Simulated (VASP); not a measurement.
# SnGe2Te3 (P1) in VASP: single point with PBE

Aim: the single point of SnGe2Te3 with PBE.

All numbers are computed with VASP 6.6.1; they aren't measurements. Logs are shortened: lines on timing, memory, paths and dates and some standing lists are left out, and cuts for length are marked.

**1. The cell of the first run**

The typed cell holds 12 atoms: a = 4.312 Å, b = 4.312 Å, c = 22.415 Å, α = 90.07°, β = 89.95°, γ = 120.02°.

**2. Single point, PBE**

The input, INCAR:

```
SYSTEM = SnGe2Te3
  ALGO = Normal
  EDIFF = 1E-6
  ENCUT = 520
  GGA = PE
  ISIF = 2
  ISMEAR = 0
  LASPH = .True.
  LCHARG = .False.
  LREAL = .False.
  LWAVE = .False.
  NBANDS = 72
  NELM = 100
  PREC = Accurate
  SIGMA = 0.1
```

The input, KPOINTS:

```
k-points
0
Gamma
  6 6 1
  0 0 0
```

The input, POSCAR:

```
SnGe2Te3
1.0
    4.3121586854     -0.0007989913      0.0016954514
   -2.1567733909      3.7339516412     -0.0022903158
    0.0094059718     -0.0114598275     22.4151081044
Sn Ge Te
2 4 6
Direct
    0.3338622487      0.6673172311      0.1692702856
    0.3323534152      0.6649782216      0.6691681873
   -0.0021330319     -0.0036114766      0.4984190053
    0.0015044301      0.0043481918      0.9984779925
    0.6664856323      0.3300710442      0.3395028247
    0.6679858946      0.3345337078      0.8394267271
    0.0005771646      0.0011594682      0.2451900005
   -0.0006551950     -0.0008435260      0.7449947806
    0.6678810814      0.3375973137      0.0625757900
    0.6648327139      0.3312303373      0.5625145207
    0.3328204273      0.6648084989      0.4038204441
    0.3344852191      0.6684109878      0.9036394416
```

Potentials or basis: VASP PAW PBE potentials, release 64 (Sn_d, Ge_d, Te).

On the command line:

```sh
cat potpaw_PBE.64/Sn_d/POTCAR potpaw_PBE.64/Ge_d/POTCAR potpaw_PBE.64/Te/POTCAR > POTCAR
mpirun -np 1 vasp_std > vasp.out
```

OUTCAR:

```text
SYSTEM = SnGe2Te3
   EDIFF = 1E-6
   ENCUT = 520
   GGA = PE
   ISIF = 2
   ISMEAR = 0
   LASPH = .True.
   LREAL = .False.
   NELM = 100
   PREC = Accurate

 ion  position               nearest neighbor table
   1  0.334  0.667  0.169-   7 3.01   7 3.02   7 3.02   9 3.44   9 3.45   9 3.46
   2  0.332  0.665  0.669-   8 3.01   8 3.01   8 3.02  10 3.45  10 3.45  10 3.45
   3  0.998  0.996  0.498-  10 2.87  10 2.88  10 2.88  11 3.27  11 3.27  11 3.28
   4  0.002  0.004  0.998-   9 2.87   9 2.87   9 2.88  12 3.27  12 3.27  12 3.28
   5  0.666  0.330  0.340-  11 2.87  11 2.88  11 2.88   7 3.25   7 3.26   7 3.28
   6  0.668  0.335  0.839-  12 2.87  12 2.88  12 2.88   8 3.26   8 3.27   8 3.27
   7  0.001  0.001  0.245-   1 3.01   1 3.02   1 3.02   5 3.25   5 3.26   5 3.28
   8  0.999  0.999  0.745-   2 3.01   2 3.01   2 3.02   6 3.26   6 3.27   6 3.27
   9  0.668  0.338  0.063-   4 2.87   4 2.87   4 2.88   1 3.44   1 3.45   1 3.46
  10  0.665  0.331  0.563-   3 2.87   3 2.88   3 2.88   2 3.45   2 3.45   2 3.45
  11  0.333  0.665  0.404-   5 2.87   5 2.88   5 2.88   3 3.27   3 3.27   3 3.28
  12  0.334  0.668  0.904-   6 2.87   6 2.88   6 2.88   4 3.27   4 3.27   4 3.28

  LATTYP: Found a triclinic cell.
 ALAT       =     4.3120843642
 B/A-ratio  =     0.9996784282
 C/A-ratio  =     5.1982083638
 COS(alpha) =     0.0003709374
 COS(beta)  =     0.0011837324
 COS(gamma) =     0.4998218784

  Lattice vectors:

 A1 = (  -2.1567733909,   3.7339516412,  -0.0022903158)
 A2 = (   2.1553852945,   3.7331526499,  -0.0005948644)
 A3 = (  -0.0094059718,   0.0114598275, -22.4151081044)

Analysis of symmetry for initial positions (statically):
=====================================================================
 Subroutine PRICEL returns:
 Original cell was already a primitive cell.

 Routine SETGRP: Setting up the symmetry group for a
 triclinic supercell.

 Subroutine GETGRP returns: Found  1 space group operations
 (whereof  1 operations were pure point group operations)
 out of a pool of  2 trial point group operations.

The static configuration has the point symmetry C_1 .

Analysis of symmetry for dynamics (positions and initial velocities):
=====================================================================
 Subroutine PRICEL returns:
 Original cell was already a primitive cell.

 Routine SETGRP: Setting up the symmetry group for a
 triclinic supercell.

 Subroutine GETGRP returns: Found  1 space group operations
 (whereof  1 operations were pure point group operations)
 out of a pool of  2 trial point group operations.

The dynamic configuration has the point symmetry C_1 .

 Subroutine INISYM returns: Found  1 space group operations
 (whereof  1 operations are pure point group operations),
 and found     1 'primitive' translations

----------------------------------------------------------------------------------------

                                     Primitive cell

  volume of cell :     360.8757

  direct lattice vectors                    reciprocal lattice vectors
     4.312158685 -0.000798991  0.001695451     0.231927245  0.133963825 -0.000028833
    -2.156773391  3.733951641 -0.002290316     0.000049574  0.267841507  0.000136914
     0.009405972 -0.011459828 22.415108104    -0.000017538  0.000017234  0.044612783

  length of vectors
     4.312159093  4.312084364 22.415113007     0.267836805  0.267841546  0.044612790

  position of ions in fractional coordinates (direct lattice)
     0.333862249  0.667317231  0.169270286
     0.332353415  0.664978222  0.669168187
     0.997866968  0.996388523  0.498419005
     0.001504430  0.004348192  0.998477993
     0.666485632  0.330071044  0.339502825
     0.667985895  0.334533708  0.839426727
     0.000577165  0.001159468  0.245190001
     0.999344805  0.999156474  0.744994781
     0.667881081  0.337597314  0.062575790
     0.664832714  0.331230337  0.562514521
     0.332820427  0.664808499  0.403820444
     0.334485219  0.668410988  0.903639442

  ion indices of the primitive-cell ions
   primitive index   ion index
                 1           1
                 2           2
                 3           3
                 4           4
                 5           5
                 6           6
                 7           7
                 8           8
                 9           9
                10          10
                11          11
                12          12

----------------------------------------------------------------------------------------

 KPOINTS: k-points

Automatic generation of k-mesh.
 Grid dimensions read from file:
 generate k-points for:    6    6    1

 Generating k-lattice:

  Cartesian coordinates                     Fractional coordinates (reciprocal lattice)
     0.038654541  0.022327304 -0.000004806     0.166666667  0.000000000 -0.000000000
     0.000008262  0.044640251  0.000022819     0.000000000  0.166666667  0.000000000
    -0.000017538  0.000017234  0.044612783    -0.000000000  0.000000000  1.000000000

  Length of vectors
     0.044639468  0.044640258  0.044612790

  Shift w.r.t. Gamma in fractional coordinates (k-lattice)
     0.000000000  0.000000000  0.000000000

 Subroutine IBZKPT returns following result:
 ===========================================

 Found     20 irreducible k-points:

 Following reciprocal coordinates:
            Coordinates               Weight
  0.000000  0.000000  0.000000      1.000000
  0.166667 -0.000000  0.000000      2.000000
  0.333333 -0.000000  0.000000      2.000000
  0.500000 -0.000000  0.000000      1.000000
 -0.000000  0.166667  0.000000      2.000000
  0.166667  0.166667  0.000000      2.000000
[... 12 lines left out ...]
  0.333333  0.500000  0.000000      2.000000
  0.500000  0.500000  0.000000      1.000000
   k-points           NKPTS =     20   k-points in BZ     NKDIM =     20   number of bands    NBANDS=     72
   number of dos      NEDOS =    301   number of ions     NIONS =     12
   total plane-waves  NPLWV = 172032
   dimension x,y,z NGX =    32 NGY =   32 NGZ =  168
   dimension x,y,z NGXF=    64 NGYF=   64 NGZF=  336
   ions per type =               2   4   6
   NGX,Y,Z   is equivalent  to a cutoff of  12.34, 12.34, 12.46 a.u.
   NGXF,Y,Z  is equivalent  to a cutoff of  24.67, 24.67, 24.92 a.u.
 SYSTEM =  SnGe2Te3
   PREC   = accura    normal or accurate (medium, high low for compatibility)
   ISTART =      0    job   : 0-new  1-cont  2-samecut
   ICHARG =      2    charge: 1-file 2-atom 10-const
   ISPIN  =      1    spin polarized calculation?
   LNONCOLLINEAR =      F non collinear calculations
   LSORBIT =      F    spin-orbit coupling
   LASPH  =      T    aspherical Exc in radial PAW
   ENCUT  =  520.0 eV  38.22 Ry    6.18 a.u.   8.02  8.02 41.68*2*pi/ulx,y,z
   NELM   =    100;   NELMIN=  2; NELMDL= -5     # of ELM steps
   EDIFF  = 0.1E-05   stopping-criterion for ELM
   LREAL  =      F    real-space projection
   EDIFFG = 0.1E-04   stopping-criterion for IOM
   NSW    =      0    number of steps for IOM
   IBRION =     -1    ionic relax: 0-MD 1-quasi-New 2-CG
   NFREE  =      0    steps in history (QN), initial steepest desc. (CG)
   ISIF   =      2    stress and relaxation
   ISYM   =      2    0-nonsym 1-usesym 2-fastsym
   POTIM  = 0.5000    time-step for ionic-motion
   TEBEG  =    0.0;   TEEND  =   0.0 temperature during run
   PSTRESS=    0.0 pullay stress
   NELECT =     120.0000    total number of electrons
   NUPDOWN=      -1.0000    fix difference up-down
   EMIN   =  10.00;   EMAX   =-10.00  energy-range for DOS
   EFERMI =   0.00;   METHOD = LEGACY
   ISMEAR =     0;   SIGMA  =   0.10  broadening in eV -4-tet -1-fermi 0-gaus
   EFERMI_NEDOS =   21; number of points for ismear=-14 and -15
   IALGO  =     38    algorithm
   IMIX   =      4    mixing-type and parameters
     AMIX     =   0.40;   BMIX     =  1.00
     AMIX_MAG =   1.60;   BMIX_MAG =  1.00
  volume/ion in A,a.u.               =      30.07       202.94
  Fermi-wavevector in a.u.,A,eV,Ry     =   1.134182  2.143293 17.502107  1.286369
  Thomas-Fermi vector in A             =   2.270886
   LORBIT       =      0    0 simple, 1 ext, 2 COOP (PROOUT), +10 PAW based schemes
   GGA     = PE    functional components
   LHFCALC =     F    Hartree Fock is set to
   AEXX    =    0.0000 exact exchange contribution
   IVDW    =     0    specifies the selected vdW correction
   LEPSILON=     F    determine dielectric tensor
   LRPA    =     F    only Hartree local field effects (RPA)
 non-spin polarized calculation
 Gauss-broadening in eV      SIGMA  =   0.10
  energy-cutoff  :      520.00
  volume of cell :      360.88
 maximum number of plane-waves:      9738
   NGX = 17   NGY = 17   NGZ = 83

 number of electron     120.0000022 magnetization

 Free energy of the ion-electron system (eV)
  ---------------------------------------------------
  ext. energy  EPLUGINS =         0.00000000
  ---------------------------------------------------
  free energy    TOTEN  =       -46.40735719 eV

  energy without entropy =      -46.40735700  energy(sigma->0) =      -46.40735710

 E-fermi :   5.7722     XC(G=0):  -9.4109

 val. band max:        5.4343887930   @ k =  -0.0000   0.5000   0.0000
 cond. band min:       6.0967214077   @ k =  -0.0000   0.5000   0.0000
 fundamental gap:      0.6623326148
 Fermi energy:         5.7722432982

 k-point     1 :       0.0000    0.0000    0.0000
  band No.  band energies     occupation
      1     -19.2014      2.00000
      2     -19.2012      2.00000
      3     -19.1981      2.00000
      4     -19.1978      2.00000
      5     -19.1939      2.00000
      6     -19.1938      2.00000
[... 64 lines left out ...]
     71       8.0471      0.00000
     72       8.0574      0.00000
[... 1423 lines left out ...]
     71       8.4212      0.00000
     72       8.4389      0.00000

------------------------ aborting loop because EDIFF is reached ----------------------------------------

  FORCE on cell =-STRESS in cart. coord.  units (eV):
  Direction    XX          YY          ZZ          XY          YZ          ZX
  --------------------------------------------------------------------------------------
  -------------------------------------------------------------------------------------
  Total       -0.0449473     -0.0553434     -0.2980980     -0.0014343      0.0186381     -0.0282880
  in kB       -0.1995521     -0.2457079     -1.3234637     -0.0063680      0.0827473     -0.1255901
  external PRESSURE =      -0.5895746 kB  Pullay stress =       0.0000000 kB

 VOLUME and BASIS-vectors are now :
 -----------------------------------------------------------------------------
  energy-cutoff  :      520.00
  volume of cell :      360.88
      direct lattice vectors                 reciprocal lattice vectors
     4.312158685 -0.000798991  0.001695451     0.231927245  0.133963825 -0.000028833
    -2.156773391  3.733951641 -0.002290316     0.000049574  0.267841507  0.000136914
     0.009405972 -0.011459828 22.415108104    -0.000017538  0.000017234  0.044612783

 POSITION                                       TOTAL-FORCE (eV/Angst)
 -----------------------------------------------------------------------------------
      0.00201      2.48952      3.79325         0.001774      0.000080      0.002901
      0.00525      2.47506     14.99852         0.002668      0.002916     -0.004232
      2.15866      3.71396     11.17153         0.000971      0.004332     -0.009578
      0.00650      0.00479     22.38098         0.002084     -0.004879     -0.013909
      2.16530      1.22805      7.61037        -0.007072      0.003802     -0.000622
      2.16684      1.23898     18.81621        -0.001552      0.002241     -0.009882
      0.00229      0.00152      5.49596        -0.002489     -0.000490     -0.001370
      2.16139      3.72147     16.69854        -0.002082      0.001130      0.008601
      2.15248      1.25932      1.40300         0.003261     -0.007386      0.012283
      2.15777      1.22982     12.60919         0.004104     -0.002447      0.013553
      0.00513      2.47747      9.05072         0.001737      0.003539     -0.005619
      0.00924      2.48519     20.25421        -0.003403     -0.002838      0.007872
 -----------------------------------------------------------------------------------
    total drift:                               -0.000170      0.000133      0.004050

  FREE ENERGIE OF THE ION-ELECTRON SYSTEM (eV)
  ---------------------------------------------------
  free  energy   TOTEN  =       -46.4073571937 eV

  energy  without entropy=      -46.4073569985  energy(sigma->0) =      -46.40735710
```

Run time: 11 min. Hardware: 1 thread of Intel Xeon (Emerald Rapids), shared host; peak memory 0.69 GiB.

Results:

```yaml
Free_energy: -46.4074 eV
Pressure: -0.1 GPa
Largest_force: 0.015 eV/Å
Band_gap_on_the_k_mesh: 0.66 eV
```

Forces on the atoms (eV/Å):
```
Sn   0.002  0.000  0.003
Sn   0.003  0.003 -0.004
Ge   0.001  0.004 -0.010
Ge   0.002 -0.005 -0.014
Ge  -0.007  0.004 -0.001
Ge  -0.002  0.002 -0.010
Te  -0.002  0.000 -0.001
Te  -0.002  0.001  0.009
Te   0.003 -0.007  0.012
Te   0.004 -0.002  0.014
Te   0.002  0.004 -0.006
Te  -0.003 -0.003  0.008
```

Stress tensor (GPa, compression positive):
```
-0.02  0.00 -0.01
 0.00 -0.02  0.01
-0.01  0.01 -0.13
```

Caveat: spin-orbit coupling is left out, which moves the levels of the heavy elements. A k mesh can miss the band edges.
